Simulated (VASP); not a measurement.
# Hg2TeF2 (Immm) in VASP: a series of runs

The runs below take Hg2TeF2 through single point, with PBE.

Everything below comes from runs of VASP 6.6.1. Logs are shortened: lines on timing, memory, paths and dates and some standing lists are left out, and cuts for length are marked.

**1. The cell of the first run**

Symmetry: Immm, No. 71, orthorhombic system. Conventional cell: a = 3.490 Å, b = 7.467 Å, c = 8.738 Å, α = 90.00°, β = 90.00°, γ = 90.00°. Hg (site symmetry m2m) has 4 F at 2.62 Å and 2 Te at 2.87 Å and 3 Hg at 2.92 to 3.49 Å within 3.5 Å. Within 3.8 Å of Te (site symmetry mmm) lie 4 Hg at 2.87 Å and 2 Te at 3.49 Å and 4 F at 3.53 Å. F (site symmetry mm2) has 3 F at 2.60 to 3.49 Å and 4 Hg at 2.62 Å and 2 Te at 3.53 Å within 3.6 Å.

The cell was generated, and may not be a known phase.

**2. Single point, PBE**

INCAR reads:

```
ALGO = Normal
EDIFF = 1E-6
ENCUT = 600
GGA = PE
GGA_COMPAT = False
ISIF = 2
ISMEAR = 0
LASPH = True
LCHARG = False
LREAL = False
LWAVE = False
NBANDS = 30
NELM = 120
PREC = Accurate
SIGMA = 0.15
```

KPOINTS reads:

```
k-points
0
Gamma
  4 4 4
```

POSCAR reads:

```
Hg2TeF2
1.0
   -1.7449612566      3.7334867145      4.3687614572
    1.7449612566     -3.7334867145      4.3687614572
    1.7449612566      3.7334867145     -4.3687614572
Hg Te F
2 1 2
Direct
    0.3044422339      0.5000000000      0.8044422339
    0.6955577661      0.5000000000      0.1955577661
    0.0000000000      0.0000000000      0.0000000000
    0.3513738606      0.8513738606      0.5000000000
    0.6486261394      0.1486261394      0.5000000000
```

Potentials or basis: VASP PAW PBE potentials, release 64 (Hg, Te, F).

The run is started by

```console
cat potpaw_PBE.64/Hg/POTCAR potpaw_PBE.64/Te/POTCAR potpaw_PBE.64/F/POTCAR > POTCAR
mpirun -np 1 vasp_std > vasp.out
```

OUTCAR:

```text
EDIFF = 1E-6
   ENCUT = 600
   GGA = PE
   ISIF = 2
   ISMEAR = 0
   LASPH = True
   LREAL = False
   NELM = 120
   PREC = Accurate

 ion  position               nearest neighbor table
   1  0.304  0.500  0.804-   5 2.62   4 2.62   5 2.62   4 2.62   3 2.87   3 2.87   2 2.92
   2  0.696  0.500  0.196-   5 2.62   4 2.62   5 2.62   4 2.62   3 2.87   3 2.87   1 2.92
   3  0.000  0.000  0.000-   1 2.87   2 2.87   1 2.87   2 2.87
   4  0.351  0.851  0.500-   2 2.62   1 2.62   2 2.62   1 2.62
   5  0.649  0.149  0.500-   2 2.62   1 2.62   2 2.62   1 2.62

  LATTYP: Found a body centered orthorhombic cell.
 ALAT       =     3.4899225132
 B/A-ratio  =     2.1395814379
 C/A-ratio  =     2.5036438148

  Lattice vectors:

 A1 = (  -1.7449612566,   3.7334867145,   4.3687614572)
 A2 = (   1.7449612566,  -3.7334867145,   4.3687614572)
 A3 = (   1.7449612566,   3.7334867145,  -4.3687614572)

Analysis of symmetry for initial positions (statically):
=====================================================================
 Subroutine PRICEL returns:
 Original cell was already a primitive cell.

 Routine SETGRP: Setting up the symmetry group for a
 body centered orthorhombic supercell.

 Subroutine GETGRP returns: Found  8 space group operations
 (whereof  8 operations were pure point group operations)
 out of a pool of  8 trial point group operations.

The static configuration has the point symmetry D_2h.

Analysis of symmetry for dynamics (positions and initial velocities):
=====================================================================
 Subroutine PRICEL returns:
 Original cell was already a primitive cell.

 Routine SETGRP: Setting up the symmetry group for a
 body centered orthorhombic supercell.

 Subroutine GETGRP returns: Found  8 space group operations
 (whereof  8 operations were pure point group operations)
 out of a pool of  8 trial point group operations.

The dynamic configuration has the point symmetry D_2h.

 Subroutine INISYM returns: Found  8 space group operations
 (whereof  8 operations are pure point group operations),
 and found     1 'primitive' translations

----------------------------------------------------------------------------------------

                                     Primitive cell

  volume of cell :     113.8462

  direct lattice vectors                    reciprocal lattice vectors
    -1.744961257  3.733486715  4.368761457     0.000000000  0.133923069  0.114448913
     1.744961257 -3.733486715  4.368761457     0.286539313  0.000000000  0.114448913
     1.744961257  3.733486715 -4.368761457     0.286539313  0.133923069  0.000000000

  length of vectors
     6.005821301  6.005821301  6.005821301     0.176164532  0.308550371  0.316291268

  position of ions in fractional coordinates (direct lattice)
     0.304442234  0.500000000  0.804442234
     0.695557766  0.500000000  0.195557766
     0.000000000  0.000000000  0.000000000
     0.351373861  0.851373861  0.500000000
     0.648626139  0.148626139  0.500000000

  ion indices of the primitive-cell ions
   primitive index   ion index
                 1           1
                 2           2
                 3           3
                 4           4
                 5           5

----------------------------------------------------------------------------------------

 KPOINTS: k-points

Automatic generation of k-mesh.
 Grid dimensions read from file:
 generate k-points for:    4    4    4

 Generating k-lattice:

  Cartesian coordinates                     Fractional coordinates (reciprocal lattice)
     0.000000000  0.033480767  0.028612228     0.250000000 -0.000000000  0.000000000
     0.071634828  0.000000000  0.028612228     0.000000000  0.250000000  0.000000000
     0.071634828  0.033480767  0.000000000     0.000000000 -0.000000000  0.250000000

  Length of vectors
     0.044041133  0.077137593  0.079072817

  Shift w.r.t. Gamma in fractional coordinates (k-lattice)
     0.000000000  0.000000000  0.000000000

 Subroutine IBZKPT returns following result:
 ===========================================

 Found     18 irreducible k-points:

 Following reciprocal coordinates:
            Coordinates               Weight
  0.000000  0.000000  0.000000      1.000000
  0.250000  0.000000 -0.000000      4.000000
  0.500000  0.000000 -0.000000      2.000000
  0.000000  0.250000 -0.000000      4.000000
  0.250000  0.250000 -0.000000      8.000000
  0.500000  0.250000 -0.000000      8.000000
[... 10 lines left out ...]
 -0.250000 -0.250000  0.250000      2.000000
  0.500000  0.500000  0.500000      1.000000
   k-points           NKPTS =     18   k-points in BZ     NKDIM =     18   number of bands    NBANDS=     30
   number of dos      NEDOS =    301   number of ions     NIONS =      5
   total plane-waves  NPLWV = 110592
   dimension x,y,z NGX =    48 NGY =   48 NGZ =   48
   dimension x,y,z NGXF=    96 NGYF=   96 NGZF=   96
   ions per type =               2   1   2
   NGX,Y,Z   is equivalent  to a cutoff of  13.29, 13.29, 13.29 a.u.
   NGXF,Y,Z  is equivalent  to a cutoff of  26.57, 26.57, 26.57 a.u.
 SYSTEM =  unknown system
   PREC   = accura    normal or accurate (medium, high low for compatibility)
   ISTART =      0    job   : 0-new  1-cont  2-samecut
   ICHARG =      2    charge: 1-file 2-atom 10-const
   ISPIN  =      1    spin polarized calculation?
   LNONCOLLINEAR =      F non collinear calculations
   LSORBIT =      F    spin-orbit coupling
   LASPH  =      T    aspherical Exc in radial PAW
   ENCUT  =  600.0 eV  44.10 Ry    6.64 a.u.  12.00 12.00 12.00*2*pi/ulx,y,z
   NELM   =    120;   NELMIN=  2; NELMDL= -5     # of ELM steps
   EDIFF  = 0.1E-05   stopping-criterion for ELM
   LREAL  =      F    real-space projection
   EDIFFG = 0.1E-04   stopping-criterion for IOM
   NSW    =      0    number of steps for IOM
   IBRION =     -1    ionic relax: 0-MD 1-quasi-New 2-CG
   NFREE  =      0    steps in history (QN), initial steepest desc. (CG)
   ISIF   =      2    stress and relaxation
   ISYM   =      2    0-nonsym 1-usesym 2-fastsym
   POTIM  = 0.5000    time-step for ionic-motion
   TEBEG  =    0.0;   TEEND  =   0.0 temperature during run
   PSTRESS=    0.0 pullay stress
   NELECT =      44.0000    total number of electrons
   NUPDOWN=      -1.0000    fix difference up-down
   EMIN   =  10.00;   EMAX   =-10.00  energy-range for DOS
   EFERMI =   0.00;   METHOD = LEGACY
   ISMEAR =     0;   SIGMA  =   0.15  broadening in eV -4-tet -1-fermi 0-gaus
   EFERMI_NEDOS =   21; number of points for ismear=-14 and -15
   IALGO  =     38    algorithm
   IMIX   =      4    mixing-type and parameters
     AMIX     =   0.40;   BMIX     =  1.00
     AMIX_MAG =   1.60;   BMIX_MAG =  1.00
  volume/ion in A,a.u.               =      22.77       153.65
  Fermi-wavevector in a.u.,A,eV,Ry     =   1.192485  2.253469 19.347753  1.422020
  Thomas-Fermi vector in A             =   2.328522
   LORBIT       =      0    0 simple, 1 ext, 2 COOP (PROOUT), +10 PAW based schemes
   GGA     = PE    functional components
   LHFCALC =     F    Hartree Fock is set to
   AEXX    =    0.0000 exact exchange contribution
   IVDW    =     0    specifies the selected vdW correction
   LEPSILON=     F    determine dielectric tensor
   LRPA    =     F    only Hartree local field effects (RPA)
 non-spin polarized calculation
 Gauss-broadening in eV      SIGMA  =   0.15
  energy-cutoff  :      600.00
  volume of cell :      113.85
 maximum number of plane-waves:      3813
   NGX = 23   NGY = 23   NGZ = 23

 number of electron      44.0000000 magnetization

 Free energy of the ion-electron system (eV)
  ---------------------------------------------------
  ext. energy  EPLUGINS =         0.00000000
  ---------------------------------------------------
  free energy    TOTEN  =       -10.39819855 eV

  energy without entropy =      -10.36725811  energy(sigma->0) =      -10.38272833

 E-fermi :   1.2989     XC(G=0):  -9.2420

 val. band max:        1.2150015330   @ k =   0.5000   0.5000  -0.0000
 cond. band min:       1.3046060639   @ k =   0.0000   0.5000  -0.0000
 fundamental gap:      0.0896045309
 Fermi energy:         1.2988724890

 k-point     1 :       0.0000    0.0000    0.0000
  band No.  band energies     occupation
      1     -20.0713      2.00000
      2     -19.7968      2.00000
      3     -10.2135      2.00000
      4      -5.2956      2.00000
      5      -5.2882      2.00000
      6      -5.1266      2.00000
[... 22 lines left out ...]
     29       9.4212      0.00000
     30      10.8034      0.00000

 k-point     2 :       0.2500    0.0000   -0.0000
  band No.  band energies     occupation
      1     -20.0690      2.00000
      2     -19.7980      2.00000
      3     -10.2027      2.00000
      4      -5.4832      2.00000
      5      -5.2219      2.00000
      6      -5.0676      2.00000
[... 22 lines left out ...]
     29      10.1475      0.00000
     30      10.7593      0.00000

 k-point     3 :       0.5000    0.0000   -0.0000
  band No.  band energies     occupation
      1     -20.0668      2.00000
      2     -19.7992      2.00000
      3     -10.1916      2.00000
      4      -5.6116      2.00000
      5      -5.2060      2.00000
      6      -5.0005      2.00000
[... 22 lines left out ...]
     29      10.6995      0.00000
     30      10.7160      0.00000

 k-point     4 :       0.0000    0.2500   -0.0000
  band No.  band energies     occupation
      1     -20.0397      2.00000
      2     -19.7796      2.00000
      3      -9.7467      2.00000
      4      -5.5419      2.00000
      5      -4.9904      2.00000
      6      -4.9733      2.00000
[... 418 lines left out ...]
     29      10.3106      0.00000
     30      10.9643      0.00000

 k-point    17 :      -0.2500   -0.2500    0.2500
  band No.  band energies     occupation
      1     -20.0670      2.00000
      2     -19.7992      2.00000
      3     -10.2184      2.00000
      4      -5.3175      2.00000
      5      -5.2868      2.00000
      6      -5.1167      2.00000
[... 22 lines left out ...]
     29      11.0359      0.00000
     30      11.2342      0.00000

 k-point    18 :       0.5000    0.5000    0.5000
  band No.  band energies     occupation
      1     -20.0630      2.00000
      2     -19.8012      2.00000
      3     -10.2255      2.00000
      4      -5.3438      2.00000
      5      -5.2862      2.00000
      6      -5.1068      2.00000
[... 22 lines left out ...]
     29      10.6795      0.00000
     30      10.7696      0.00000

------------------------ aborting loop because EDIFF is reached ----------------------------------------

  FORCE on cell =-STRESS in cart. coord.  units (eV):
  Direction    XX          YY          ZZ          XY          YZ          ZX
  --------------------------------------------------------------------------------------
  -------------------------------------------------------------------------------------
  Total        0.1533232      0.5642326      0.2711252     -0.0000000      0.0000000      0.0000000
  in kB        2.1577429      7.9405393      3.8155899     -0.0000000      0.0000000      0.0000000
  external PRESSURE =       4.6379573 kB  Pullay stress =       0.0000000 kB

 VOLUME and BASIS-vectors are now :
 -----------------------------------------------------------------------------
  energy-cutoff  :      600.00
  volume of cell :      113.85
      direct lattice vectors                 reciprocal lattice vectors
    -1.744961257  3.733486715  4.368761457     0.000000000  0.133923069  0.114448913
     1.744961257 -3.733486715  4.368761457     0.286539313  0.000000000  0.114448913
     1.744961257  3.733486715 -4.368761457     0.286539313  0.133923069  0.000000000

 POSITION                                       TOTAL-FORCE (eV/Angst)
 -----------------------------------------------------------------------------------
      1.74496      2.27326      0.00000         0.000000     -0.031764      0.000000
      0.00000      1.46022      4.36876         0.000000      0.031764     -0.000000
      0.00000      0.00000      0.00000         0.000000      0.000000     -0.000000
      1.74496      0.00000      3.07014        -0.000000     -0.000000     -0.031032
      0.00000      3.73349      1.29862         0.000000      0.000000      0.031032
 -----------------------------------------------------------------------------------
    total drift:                                0.000000      0.000000     -0.000000

  FREE ENERGIE OF THE ION-ELECTRON SYSTEM (eV)
  ---------------------------------------------------
  free  energy   TOTEN  =       -10.3981985499 eV

  energy  without entropy=      -10.3672581106  energy(sigma->0) =      -10.38272833
```

Wall time 2.7 min (1 thread of Intel Xeon (Emerald Rapids), shared host); peak memory 0.36 GiB.

Results:

| Quantity | Value |
| --- | --- |
| Free energy | -10.3982 eV |
| Pressure | 0.5 GPa |
| Largest force | 0.032 eV/Å |
| Band gap on the k mesh | zero (bands 22 and 23 overlap by 0.90 eV) |

Forces on the atoms (eV/Å):
```
Hg   0.000 -0.032  0.000
Hg   0.000  0.032  0.000
Te   0.000  0.000  0.000
F    0.000  0.000 -0.031
F    0.000  0.000  0.031
```

Stress tensor (GPa, compression positive):
```
0.22 0.00 0.00
0.00 0.79 0.00
0.00 0.00 0.38
```

Levels at points of the mesh, in eV from the Fermi level:
```csv
k point,band 18,band 19,band 20,band 21,band 22,band 23,band 24,band 25,band 26,band 27
"(0.00, 0.00, 0.00)",-2.44,-2.35,-2.20,-1.20,-0.40,1.60,4.20,4.46,5.78,6.27
"(0.50, 0.00, 0.00)",-2.50,-2.21,-1.96,-0.90,0.91,1.44,1.65,3.64,6.90,7.45
"(0.00, 0.50, 0.00)",-2.66,-2.13,-1.79,-0.74,-0.17,0.01,1.63,4.18,5.73,6.57
"(0.50, 0.50, 0.00)",-2.81,-2.12,-1.92,-0.55,-0.08,0.04,2.67,5.04,5.22,5.54
"(0.50, 0.50, 0.50)",-2.33,-2.22,-2.11,-1.05,-0.96,1.69,4.52,5.02,5.88,6.64
```

Caveat: the k points lie up to 0.48 Å⁻¹ apart, too coarse for converged energies and pressures of a metal; spin-orbit coupling is left out, which moves the levels of the heavy elements.

**3. Single point, PBE**

This run uses another cell than the first one, of 23.93 Å³/atom.

INCAR reads:

```
SYSTEM = Hg2TeF2
ALGO = Normal ; EDIFF = 1E-6
ENCUT = 600 ; GGA = PE
GGA_COMPAT = .FALSE. ; ISIF = 2
ISMEAR = 0 ; LASPH = .TRUE.
LCHARG = .TRUE. ; LELF = .TRUE.
LREAL = .FALSE. ; LVHAR = .TRUE.
LWAVE = .FALSE. ; NBANDS = 30
NELM = 120 ; PREC = Accurate
SIGMA = 0.15
```

KPOINTS reads:

```
k-points
0
G
  3 3 3
  0 0 0
```

POSCAR reads:

```
Hg2TeF2
1.0
   -1.8687684815      3.1782535788      5.0356587776
    1.8687684815     -3.1782535788      5.0356587776
    1.8687684815      3.1782535788     -5.0356587776
Hg Te F
2 1 2
Direct
    0.6833513864      0.1833513864      0.5000000000
    0.3166486136      0.8166486136      0.5000000000
    0.0000000000      0.0000000000      0.0000000000
    0.8020683536      0.5000000000      0.3020683536
    0.1979316464      0.5000000000      0.6979316464
```

Potentials or basis: VASP PAW PBE potentials, release 64 (Hg, Te, F).

The run is started by

```console
cat potpaw_PBE.64/Hg/POTCAR potpaw_PBE.64/Te/POTCAR potpaw_PBE.64/F/POTCAR > POTCAR
mpirun -np 1 vasp_std > vasp.out
```

Run time: 1.9 min. Hardware: 1 thread of Intel Xeon (Emerald Rapids), shared host; peak memory 0.36 GiB.

Results (log left out):

| Item | Value |
| --- | --- |
| Free energy | -11.0822 eV |
| Pressure | 0.1 GPa |
| Largest force | 0.010 eV/Å |
| Band gap on the k mesh | zero (bands 22 and 23 overlap by 0.31 eV) |

Forces in eV/Å, atoms in the order of the input:
```
Hg   0.000  0.000  0.009
Hg   0.000  0.000 -0.009
Te   0.000  0.000  0.000
F    0.000  0.010  0.000
F    0.000 -0.010  0.000
```

Stress tensor (GPa, compression positive):
```
-0.41  0.00  0.00
 0.00  0.10  0.00
 0.00  0.00  0.61
```

Levels at points of the mesh, in eV from the Fermi level:
```csv
k point,band 20,band 21,band 22,band 23,band 24,band 25
"(0.00, 0.00, 0.00)",-3.07,-1.57,-0.80,-0.18,2.49,3.04
```

Caveat: the k points lie up to 0.60 Å⁻¹ apart; spin-orbit coupling is left out, which moves the levels of the heavy elements.

The gap in the log of VASP goes by the Fermi energy; the results here count the filled bands.